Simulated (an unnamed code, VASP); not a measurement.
## Bi: VASP beside the unnamed code

```
Bi
1.0
     2.34941    1.35643    4.03302
    -2.34941    1.35643    4.03302
     0.00000   -2.71286    4.03302
Bi
2
Direct
  0.23665 0.23665 0.23665
  0.76335 0.76335 0.76335
```

Alike in both runs: task single point; functional PBEsol; k mesh 14 × 14 × 14; occupations fermi-dirac, width 0.1 eV; no spin polarisation.

|  | VASP | unnamed code |
| --- | --- | --- |
| version | VASP 6.6.1 | unnamed code |
| potentials or method | VASP PAW PBE potentials, release 64 (Bi_d) | plane waves (420 eV) with PAW, scalar-relativistic |
| plane-wave cutoff (eV) | 520 | 420 |
| valence electrons in the cell | 30 | 30 |

|  | VASP | unnamed code | unnamed code less VASP |
| --- | --- | --- | --- |
| pressure (GPa) | -4.4 | -4.4 | +0.05 |
| traceless stress, the component that is largest in VASP (GPa) | 0.36 | 0.36 | -0.002 |

VASP's potentials were made for PBE, not for PBEsol, and the unnamed code warns of the same on its side. With one functional, cell and mesh, what is left measures potentials, basis and numerics.

Spin-orbit coupling is off throughout.
